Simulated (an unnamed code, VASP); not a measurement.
## Two plane-wave programs on CO2

```xyz
6
Lattice="-1.9548 1.9548 2.9673 1.9548 -1.9548 2.9673 1.9548 1.9548 -2.9673" Properties=species:S:1:pos:R:3 pbc="T T T"
C     0.0000    0.0000    0.0000
C     0.0000    1.9548    1.4837
O     0.6543    0.9774    0.7418
O    -0.9774    1.3005    2.2255
O     1.3005    0.9774    3.7092
O     2.9322    0.6543   -0.7418
```

Alike in both runs: task single point; functional PBE-based screened hybrid with a share of 0.4 of exact exchange and HFSCREEN = 0.5; k mesh 4 × 4 × 4; no spin polarisation.

|  | VASP | unnamed code |
| --- | --- | --- |
| version | VASP 6.6.1 | unnamed code |
| potentials or method | VASP PAW PBE potentials, release 64 (C, O) | plane waves |
| plane-wave cutoff (eV) | 520 | 420 |
| occupations | gaussian, width 0.01 eV | fixed |
| valence electrons in the cell | 32 | 32 |

```csv
,VASP,unnamed code,unnamed code less VASP
gap on the k mesh at the Fermi level (eV),9.98,10.04,+0.064
pressure (GPa),-5.9,-8.2,-2.24
"traceless stress, the component that is largest in VASP (GPa)",1.55,1.73,+0.175
rms of the force components (eV/Å),0.264,0.319,+0.0558
```

VASP's potentials were made for PBE, not for PBE-based screened hybrid. Atom by atom the forces differ by 0.056 eV/Å (rms over components). The unnamed code's warnings: stress exchange threshold loose, stress scf threshold loose.

The k mesh is coarse, so the values compare programs but aren't converged.

Run times:

- unnamed code: 14 s of wall time on 4 threads of an Arm Neoverse N1, started by `dft run input.yaml --threads 4 --pin off --max-ram 4608MiB --backend cpu --events-out ev --progress --plain --runs-dir out`.

Each time is that of a single run on a host shared with other jobs, which can slow it. A run may also have computed things that aren't shown. The unnamed code was a development build.
